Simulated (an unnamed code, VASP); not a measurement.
One calculation of ZrO2, two programs

```
Zr O
1.0
     0.00000    2.57220    2.57220
     2.57220    0.00000    2.57220
     2.57220    2.57220    0.00000
Zr O
1 2
Direct
  0.00000 0.00000 0.00000
  0.25000 0.25000 0.25000
  0.75000 0.75000 0.75000
```

Change from the starting cell: hydrostatic strain +1.1%.

Alike in both runs: task single point; functional r2SCAN; k mesh 8 × 8 × 8; no spin polarisation.

|  | VASP | unnamed code |
| --- | --- | --- |
| version | VASP 6.6.1 | unnamed code |
| potentials or method | VASP PAW PBE potentials, release 64 (Zr_sv, O) | plane waves, PAW |
| plane-wave cutoff (eV) | 660 | 500 |
| occupations | gaussian, width 0.01 eV | fixed |
| valence electrons in the cell | 24 | 24 |

```tsv
	VASP	unnamed code	unnamed code less VASP
gap on the k mesh at the Fermi level (eV)	3.77	3.78	+0.011
pressure (GPa)	-7.8	-7.8	+0.03
```

VASP's potentials were made for PBE, not for r2SCAN.

Time and hardware:

|  | VASP | unnamed code |
| --- | --- | --- |
| wall time | not given | 1 s |
| run on | 1 core | 4 threads |
| processor | Intel Xeon Platinum 8259CL (Skylake/Cascade Lake) | not recorded |
| launch command | `mpirun -np 1 vasp_std > vasp.out` | `dft run input.yaml --threads 4 --pin off --max-ram 3686MiB --backend cpu --events-out ev --progress --plain --runs-dir out` |

Each time is that of a single run on a shared host, so it is rough. A run may also have computed things that aren't shown. The unnamed code was a development build. These times show the scale of the cost.
